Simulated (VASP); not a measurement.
Here is a VASP 6.6.1 calculation.

Contents of POSCAR:

```
Gd
1.0
   -2.0282941076      2.0282941076      2.0282941076
    2.0282941076     -2.0282941076      2.0282941076
    2.0282941076      2.0282941076     -2.0282941076
Gd
1
Direct
    0.0000000000      0.0000000000      0.0000000000
```

The input INCAR.step1:

```
ALGO = Normal ; EDIFF = 1E-6
ENCUT = 520 ; GGA = PE
ISIF = 2 ; ISMEAR = -1
ISPIN = 2 ; LASPH = True
LCHARG = True ; LMAXMIX = 6
LREAL = False ; LWAVE = False
MAGMOM = 7 ; NBANDS = 19
NELM = 150 ; PREC = Accurate
SIGMA = 0.08
```

Contents of KPOINTS.step1:

```
k-points
0
Gamma
  15 15 15
```

File INCAR.step2:

```
ALGO = Normal ; EDIFF = 1E-6
ENCUT = 520 ; GGA = PE
ICHARG = 11 ; ISIF = 2
ISMEAR = -5 ; ISPIN = 2
LASPH = True ; LCHARG = False
LMAXMIX = 6 ; LORBIT = 10
LREAL = False ; LWAVE = False
MAGMOM = 7 ; NEDOS = 1001
NELM = 150 ; PREC = Accurate
SIGMA = 0.08
```

KPOINTS.step2

```
k-points
0
Gamma
  23 23 23
```

Potentials or basis: VASP PAW PBE potentials, release 64 (Gd).

Launch:

```bash
$ cat potpaw_PBE.64/Gd/POTCAR > POTCAR
$ cp INCAR.step1 INCAR
$ cp KPOINTS.step1 KPOINTS
$ mpirun -np 1 vasp_std > vasp.out
$ cp INCAR.step2 INCAR
$ cp KPOINTS.step2 KPOINTS
$ mpirun -np 1 vasp_std > vasp.out
```

Predict the site moments.

Gd +7.03 μB.

What does it give for the net moment?

7.63 μB per cell.

 The state reached can hang on the start; a lower one may exist.

The VASP run behind this took 7.2 min of wall time on one MPI rank of AMD EPYC 9R45 (Zen 5). The host was shared with other jobs, which can slow a run.
